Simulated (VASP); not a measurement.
Crystal: AlP.

```
CELL_PARAMETERS angstrom
0.00000 2.73517 2.73517
2.73517 0.00000 2.73517
2.73517 2.73517 0.00000
ATOMIC_POSITIONS crystal
Al 0.00000 0.00000 0.00000
P 0.75000 0.75000 0.75000
```

Base run:

| Item | Value |
| --- | --- |
| Program | VASP 6.6.1 |
| Functional | PBEsol |
| Potentials or basis | VASP PAW PBE potentials, release 64 (Al, P) |
| Cutoff | 500 eV |
| k mesh | 8 × 8 × 8 |
| Occupations | gaussian, width 0.01 eV |
| Spin | no spin polarisation |

Its results: band gap on the k mesh 1.45 eV (least direct gap 3.16 eV); pressure 0.0 GPa.

Task: The run is repeated on the same cell with these changes: functional from PBEsol to PBE; occupations from gaussian, width 0.01 eV to gaussian, width 0.02 eV. What comes out?

Result: Band gap on the k mesh 1.59 eV (least direct gap 3.26 eV); pressure 1.7 GPa.

Caveats: the PAW data sets were made with another functional, which shifts forces and pressure a little (at least some runs).

A k mesh can miss the band edges.

Wall time of the runs with 2 atoms in the input: PBEsol single point, 7.7 s; PBE single point, 11 s. They ran on one MPI rank of Intel Xeon Platinum 8488C (Sapphire Rapids). The times give a sense of scale, and aren't a controlled comparison. The hosts were shared, so the times are rough.
